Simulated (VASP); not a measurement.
# SiGe3 (R-3m) in VASP: single point with PBEsol

Aim: the single point of SiGe3 with PBEsol.

Program: VASP 6.6.1. These are calculated values, not measurements. Logs are shortened: lines on timing, memory, paths and dates and some standing lists are left out, and cuts for length are marked.

## 1. The cell of the first run

The structure is trigonal, space group R-3m (No. 166). The conventional cell has a = 7.931 Å, b = 7.931 Å, c = 9.704 Å, α = 90.00°, β = 90.00°, γ = 120.00°. Within 3.1 Å of Si (site symmetry 3m) lie 1 Si at 2.37 Å and 3 Ge at 2.41 Å. Ge (site symmetry m) has 1 Si at 2.41 Å and 3 Ge at 2.45 Å within 3.2 Å.

## 2. Single point, PBEsol

File INCAR:

```
SYSTEM = SiGe3
PREC     = Accurate       ! precision mode
ENCUT    = 520            ! plane-wave cutoff, eV
EDIFF    = 1E-6           ! SCF threshold, eV
ISMEAR   = 0              ! smearing method
SIGMA    = 0.01           ! smearing width, eV
LREAL    = .FALSE.        ! projectors in reciprocal space
LASPH    = .TRUE.         ! aspherical terms in the spheres
NELM     = 60             ! most SCF steps
ALGO     = Normal         ! electronic algorithm
ISIF     = 2              ! what is computed and relaxed
LWAVE    = .FALSE.        ! write WAVECAR
LCHARG   = .FALSE.        ! write CHGCAR
GGA      = PS             ! functional
NBANDS   = 56             ! bands
```

File KPOINTS:

```
regular mesh
0
G
  6 6 6
  0 0 0
```

File POSCAR:

```
SiGe3
1.0
    5.6060138719     -0.0016979553     -0.0016979553
    0.0016979553     -5.6060138719      0.0016979553
    0.0016979553      0.0016979553     -5.6060138719
Si Ge
2 6
Direct
    0.0026639019      0.4973360981      0.4973360981
    0.2473360981      0.2526639019      0.2526639019
    0.4970475118      0.0029524882      0.4971735728
    0.4970475118      0.4971735728      0.0029524882
    0.0028264272      0.0029524882      0.0029524882
    0.7529524882      0.7470475118      0.2528264272
    0.7529524882      0.2528264272      0.7470475118
    0.2471735728      0.7470475118      0.7470475118
```

Potentials or basis: VASP PAW PBE potentials, release 64 (Si, Ge_d).

The run is started by

```
> cat potpaw_PBE.64/Si/POTCAR potpaw_PBE.64/Ge_d/POTCAR > POTCAR
> mpirun -np 1 vasp_std > vasp.out
```

OUTCAR:

```text
SYSTEM = SiGe3
   PREC = Accurate
   ENCUT = 520
   EDIFF = 1E-6
   ISMEAR = 0
   LREAL = .FALSE.
   LASPH = .TRUE.
   NELM = 60
   ISIF = 2
   GGA = PS

 ion  position               nearest neighbor table
   1  0.003  0.497  0.497-   2 2.37   7 2.41   8 2.41   6 2.41
   2  0.247  0.253  0.253-   1 2.37   4 2.41   5 2.41   3 2.41
   3  0.497  0.003  0.497-   2 2.41   7 2.45   8 2.45   6 2.45
   4  0.497  0.497  0.003-   2 2.41   6 2.45   8 2.45   7 2.45
   5  0.003  0.003  0.003-   2 2.41   6 2.45   7 2.45   8 2.45
   6  0.753  0.747  0.253-   1 2.41   4 2.45   5 2.45   3 2.45
   7  0.753  0.253  0.747-   1 2.41   3 2.45   5 2.45   4 2.45
   8  0.247  0.747  0.747-   1 2.41   3 2.45   4 2.45   5 2.45

  LATTYP: Found a trigonal (rhomboedric) cell.
 ALAT       =     5.6060143862
 COS(alpha) =    -0.0006056702

  Lattice vectors:

 A1 = (   0.0016979553,  -5.6060138719,   0.0016979553)
 A2 = (  -5.6060138719,   0.0016979553,   0.0016979553)
 A3 = (   0.0016979553,   0.0016979553,  -5.6060138719)

Analysis of symmetry for initial positions (statically):
=====================================================================
 Subroutine PRICEL returns:
 Original cell was already a primitive cell.

 Routine SETGRP: Setting up the symmetry group for a
 trigonal (rhombohedral) supercell.

 Subroutine GETGRP returns: Found 12 space group operations
 (whereof  2 operations were pure point group operations)
 out of a pool of 12 trial point group operations.

The static configuration has the point symmetry C_1h.
 The point group associated with its full space group is D_3d.

Analysis of symmetry for dynamics (positions and initial velocities):
=====================================================================
 Subroutine PRICEL returns:
 Original cell was already a primitive cell.

 Routine SETGRP: Setting up the symmetry group for a
 trigonal (rhombohedral) supercell.

 Subroutine GETGRP returns: Found 12 space group operations
 (whereof  2 operations were pure point group operations)
 out of a pool of 12 trial point group operations.

The dynamic configuration has the point symmetry C_1h.
 The point group associated with its full space group is D_3d.

 Subroutine INISYM returns: Found 12 space group operations
 (whereof  2 operations are pure point group operations),
 and found     1 'primitive' translations

----------------------------------------------------------------------------------------

                                     Primitive cell

  volume of cell :     176.1823

  direct lattice vectors                    reciprocal lattice vectors
     5.606013872 -0.001697955 -0.001697955     0.178379898  0.000054044  0.000054044
     0.001697955 -5.606013872  0.001697955    -0.000054044 -0.178379898 -0.000054044
     0.001697955  0.001697955 -5.606013872    -0.000054044 -0.000054044 -0.178379898

  length of vectors
     5.606014386  5.606014386  5.606014386     0.178379915  0.178379915  0.178379915

  position of ions in fractional coordinates (direct lattice)
     0.002663902  0.497336098  0.497336098
     0.247336098  0.252663902  0.252663902
     0.497047512  0.002952488  0.497173573
     0.497047512  0.497173573  0.002952488
     0.002826427  0.002952488  0.002952488
     0.752952488  0.747047512  0.252826427
     0.752952488  0.252826427  0.747047512
     0.247173573  0.747047512  0.747047512

  ion indices of the primitive-cell ions
   primitive index   ion index
                 1           1
                 2           2
                 3           3
                 4           4
                 5           5
                 6           6
                 7           7
                 8           8

----------------------------------------------------------------------------------------

 KPOINTS: regular mesh

Automatic generation of k-mesh.
 Grid dimensions read from file:
 generate k-points for:    6    6    6

 Generating k-lattice:

  Cartesian coordinates                     Fractional coordinates (reciprocal lattice)
     0.029729983  0.000009007  0.000009007     0.166666667  0.000000000  0.000000000
    -0.000009007 -0.029729983 -0.000009007     0.000000000  0.166666667  0.000000000
    -0.000009007 -0.000009007 -0.029729983     0.000000000  0.000000000  0.166666667

  Length of vectors
     0.029729986  0.029729986  0.029729986

  Shift w.r.t. Gamma in fractional coordinates (k-lattice)
     0.000000000  0.000000000  0.000000000

 Subroutine IBZKPT returns following result:
 ===========================================

 Found     32 irreducible k-points:

 Following reciprocal coordinates:
            Coordinates               Weight
  0.000000  0.000000  0.000000      1.000000
  0.166667  0.000000  0.000000      6.000000
  0.333333 -0.000000 -0.000000      6.000000
  0.500000  0.000000  0.000000      3.000000
  0.166667  0.166667  0.000000      6.000000
  0.333333  0.166667 -0.000000     12.000000
[... 16 lines left out ...]
  0.166667  0.500000  0.166667      6.000000
  0.333333  0.500000  0.166667     12.000000
 [... further k-points ...]
   k-points           NKPTS =     32   k-points in BZ     NKDIM =     32   number of bands    NBANDS=     56
   number of dos      NEDOS =    301   number of ions     NIONS =      8
   total plane-waves  NPLWV =  74088
   dimension x,y,z NGX =    42 NGY =   42 NGZ =   42
   dimension x,y,z NGXF=    84 NGYF=   84 NGZF=   84
   ions per type =               2   6
   NGX,Y,Z   is equivalent  to a cutoff of  12.46, 12.46, 12.46 a.u.
   NGXF,Y,Z  is equivalent  to a cutoff of  24.91, 24.91, 24.91 a.u.
 SYSTEM =  SiGe3
   PREC   = accura    normal or accurate (medium, high low for compatibility)
   ISTART =      0    job   : 0-new  1-cont  2-samecut
   ICHARG =      2    charge: 1-file 2-atom 10-const
   ISPIN  =      1    spin polarized calculation?
   LNONCOLLINEAR =      F non collinear calculations
   LSORBIT =      F    spin-orbit coupling
   LASPH  =      T    aspherical Exc in radial PAW
   ENCUT  =  520.0 eV  38.22 Ry    6.18 a.u.  10.42 10.42 10.42*2*pi/ulx,y,z
   NELM   =     60;   NELMIN=  2; NELMDL= -5     # of ELM steps
   EDIFF  = 0.1E-05   stopping-criterion for ELM
   LREAL  =      F    real-space projection
   EDIFFG = 0.1E-04   stopping-criterion for IOM
   NSW    =      0    number of steps for IOM
   IBRION =     -1    ionic relax: 0-MD 1-quasi-New 2-CG
   NFREE  =      0    steps in history (QN), initial steepest desc. (CG)
   ISIF   =      2    stress and relaxation
   ISYM   =      2    0-nonsym 1-usesym 2-fastsym
   POTIM  = 0.5000    time-step for ionic-motion
   TEBEG  =    0.0;   TEEND  =   0.0 temperature during run
   PSTRESS=    0.0 pullay stress
   NELECT =      92.0000    total number of electrons
   NUPDOWN=      -1.0000    fix difference up-down
   EMIN   =  10.00;   EMAX   =-10.00  energy-range for DOS
   EFERMI =   0.00;   METHOD = LEGACY
   ISMEAR =     0;   SIGMA  =   0.01  broadening in eV -4-tet -1-fermi 0-gaus
   EFERMI_NEDOS =   21; number of points for ismear=-14 and -15
   IALGO  =     38    algorithm
   IMIX   =      4    mixing-type and parameters
     AMIX     =   0.40;   BMIX     =  1.00
     AMIX_MAG =   1.60;   BMIX_MAG =  1.00
  volume/ion in A,a.u.               =      22.02       148.62
  Fermi-wavevector in a.u.,A,eV,Ry     =   1.318307  2.491239 23.646028  1.737934
  Thomas-Fermi vector in A             =   2.448286
   LORBIT       =      0    0 simple, 1 ext, 2 COOP (PROOUT), +10 PAW based schemes
   GGA     = PS    functional components
   LHFCALC =     F    Hartree Fock is set to
   AEXX    =    0.0000 exact exchange contribution
   IVDW    =     0    specifies the selected vdW correction
   LEPSILON=     F    determine dielectric tensor
   LRPA    =     F    only Hartree local field effects (RPA)
 non-spin polarized calculation
 Gauss-broadening in eV      SIGMA  =   0.01
  energy-cutoff  :      520.00
  volume of cell :      176.18
 maximum number of plane-waves:      4780
 NGX is ok and might be reduce to    42
   NGX = 21   NGY = 21   NGZ = 21

 number of electron      92.0000003 magnetization

 Free energy of the ion-electron system (eV)
  ---------------------------------------------------
  ext. energy  EPLUGINS =         0.00000000
  ---------------------------------------------------
  free energy    TOTEN  =       -41.04444094 eV

  energy without entropy =      -41.04444094  energy(sigma->0) =      -41.04444094

 E-fermi :   5.1308     XC(G=0):  -9.9939

 val. band max:        5.0548829380   @ k =   0.0000   0.0000   0.0000
 cond. band min:       5.2663170499   @ k =   0.5000   0.5000   0.5000
 fundamental gap:      0.2114341118
 Fermi energy:         5.1308167540

 k-point     1 :       0.0000    0.0000    0.0000
  band No.  band energies     occupation
      1     -19.6039      2.00000
      2     -19.5979      2.00000
      3     -19.5979      2.00000
      4     -19.5903      2.00000
      5     -19.5471      2.00000
      6     -19.5471      2.00000
[... 48 lines left out ...]
     55       7.5935      0.00000
     56       7.6016      0.00000

 k-point     2 :       0.1667    0.0000    0.0000
  band No.  band energies     occupation
      1     -19.6052      2.00000
      2     -19.6002      2.00000
      3     -19.5987      2.00000
      4     -19.5918      2.00000
      5     -19.5503      2.00000
      6     -19.5422      2.00000
[... 48 lines left out ...]
     55       8.2032      0.00000
     56       8.2106      0.00000

 k-point     3 :       0.3333   -0.0000   -0.0000
  band No.  band energies     occupation
      1     -19.6080      2.00000
      2     -19.6036      2.00000
      3     -19.6012      2.00000
      4     -19.5935      2.00000
      5     -19.5563      2.00000
      6     -19.5328      2.00000
[... 1172 lines left out ...]
 k-point    23 :       0.1667    0.5000    0.1667
  band No.  band energies     occupation
      1     -19.6064      2.00000
      2     -19.6039      2.00000
      3     -19.5990      2.00000
      4     -19.5947      2.00000
      5     -19.5629      2.00000
      6     -19.5293      2.00000
[... 48 lines left out ...]
     55       9.7694      0.00000
     56       9.9033      0.00000

 k-point    24 :       0.3333    0.5000    0.1667
  band No.  band energies     occupation
      1     -19.6066      2.00000
      2     -19.6023      2.00000
      3     -19.5994      2.00000
      4     -19.5880      2.00000
      5     -19.5671      2.00000
      6     -19.5411      2.00000
[... 48 lines left out ...]
     55       9.6968      0.00000
     56       9.7619      0.00000

 [... further k-points ...]
[... 5 lines left out ...]
  --------------------------------------------------------------------------------------
  -------------------------------------------------------------------------------------
  Total       -0.0529850     -0.0529850     -0.0529850      0.0116789      0.0116789      0.0116789
  in kB       -0.4818377     -0.4818377     -0.4818377      0.1062066      0.1062066      0.1062066
  external PRESSURE =      -0.4818377 kB  Pullay stress =       0.0000000 kB

 VOLUME and BASIS-vectors are now :
 -----------------------------------------------------------------------------
  energy-cutoff  :      520.00
  volume of cell :      176.18
      direct lattice vectors                 reciprocal lattice vectors
     5.606013872 -0.001697955 -0.001697955     0.178379898  0.000054044  0.000054044
     0.001697955 -5.606013872  0.001697955    -0.000054044 -0.178379898 -0.000054044
     0.001697955  0.001697955 -5.606013872    -0.000054044 -0.000054044 -0.178379898

 POSITION                                       TOTAL-FORCE (eV/Angst)
 -----------------------------------------------------------------------------------
      0.01662     -2.78723     -2.78723        -0.000813     -0.000813     -0.000813
      1.38743     -1.41643     -1.41643         0.000813      0.000813      0.000813
      2.78730     -0.01655     -2.78800         0.002049      0.002049      0.002373
      2.78730     -2.78800     -0.01655         0.002049      0.002373      0.002049
      0.01586     -0.01655     -0.01655         0.002373      0.002049      0.002049
      4.22276     -4.18881     -1.41736        -0.002049     -0.002049     -0.002373
      4.22276     -1.41736     -4.18881        -0.002049     -0.002373     -0.002049
      1.38820     -4.18711     -4.18711        -0.002373     -0.002049     -0.002049
 -----------------------------------------------------------------------------------
    total drift:                                0.000000     -0.000000     -0.000000

  FREE ENERGIE OF THE ION-ELECTRON SYSTEM (eV)
  ---------------------------------------------------
  free  energy   TOTEN  =       -41.0444409442 eV

  energy  without entropy=      -41.0444409442  energy(sigma->0) =      -41.04444094
```

Run time: 2.3 min. Hardware: 1 thread of Intel Xeon 6975P-C (Granite Rapids), shared host; peak memory 0.39 GiB.

What came out:

```yaml
Free_energy: -41.0444 eV
Pressure: 0.0 GPa
Largest_force: 0.004 eV/Å
Band_gap_on_the_k_mesh: 0.21 eV (least direct gap 0.48 eV)
```

Forces on the atoms (eV/Å):
```
Si  -0.001 -0.001 -0.001
Si   0.001  0.001  0.001
Ge   0.002  0.002  0.002
Ge   0.002  0.002  0.002
Ge   0.002  0.002  0.002
Ge  -0.002 -0.002 -0.002
Ge  -0.002 -0.002 -0.002
Ge  -0.002 -0.002 -0.002
```

Levels at points of the mesh, in eV from the valence-band top:
| k point | band 44 | band 45 | band 46 | band 47 | band 48 | band 49 |
| --- | --- | --- | --- | --- | --- | --- |
| (0.00, 0.00, 0.00) | -0.04 | -0.04 | 0.00 | 0.48 | 0.48 | 0.53 |
| (0.50, 0.00, 0.00) | -2.03 | -2.00 | -1.88 | 0.82 | 1.08 | 2.71 |
| (0.50, 0.50, 0.00) | -1.52 | -1.48 | -1.28 | 1.74 | 2.05 | 2.19 |
| (0.50, 0.50, 0.50) | -1.25 | -1.18 | -1.18 | 0.21 | 0.21 | 0.44 |

Caveat: the PAW data sets were made with another functional, which shifts forces and pressure a little. A k mesh can miss the band edges.
